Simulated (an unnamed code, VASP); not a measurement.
Al2Cl: VASP beside the unnamed code

```
CELL_PARAMETERS angstrom
3.00931 0.00000 0.00000
0.00000 3.00931 0.00000
0.00000 0.00000 6.20897
ATOMIC_POSITIONS crystal
Al 0.50000 0.50000 0.29500
Al 0.50000 0.50000 0.70500
Cl 0.00000 0.00000 0.00000
```

Change from the starting cell: species swapped into the Ga2Cu type (P4/mmm, No. 123).

Alike in both runs: task relaxation of cell and atoms; functional PBE; k mesh 6 × 6 × 4; occupations gaussian, width 0.1 eV; no spin polarisation.

```csv
,VASP,unnamed code
version,VASP 6.6.1,unnamed code
potentials or method,"VASP PAW PBE potentials, release 64 (Al, Cl), cutoff 600 eV","scalar-relativistic, plane waves, PAW"
valence electrons in the cell,13,13
```

```tsv
	VASP	unnamed code	unnamed code less VASP
gap on the k mesh at the Fermi level, each at its own relaxed structure (eV)	none	none	-
relaxed volume (Å³/atom)	21.67	21.72	+0.054
relaxed cell length with the largest relative difference (Å)	6.980	6.957	-0.0231
```

A gap of «none» marks a metal or a gap that the smearing closes.

Noted on VASP's run: the volume moved by over 15 %.

Time and hardware:

|  | VASP | unnamed code |
| --- | --- | --- |
| wall time | not given | 7.6 s |
| run on | 1 core | 1 thread |
| processor | Intel Xeon 6975P-C (Granite Rapids) | Intel Xeon at 2.7 GHz |
| launch command | `mpirun -np 1 vasp_std > vasp.out` | `dft run input.yaml --threads 1 --pin off --max-ram 2560MiB --backend cpu --events-out ev --progress --plain --runs-dir out` |

Each time is that of a single run on a host shared with other jobs, which can slow it. The unnamed code's time covers its whole relaxation, of 5 steps. The unnamed code was a development build. These times show the scale of the cost.
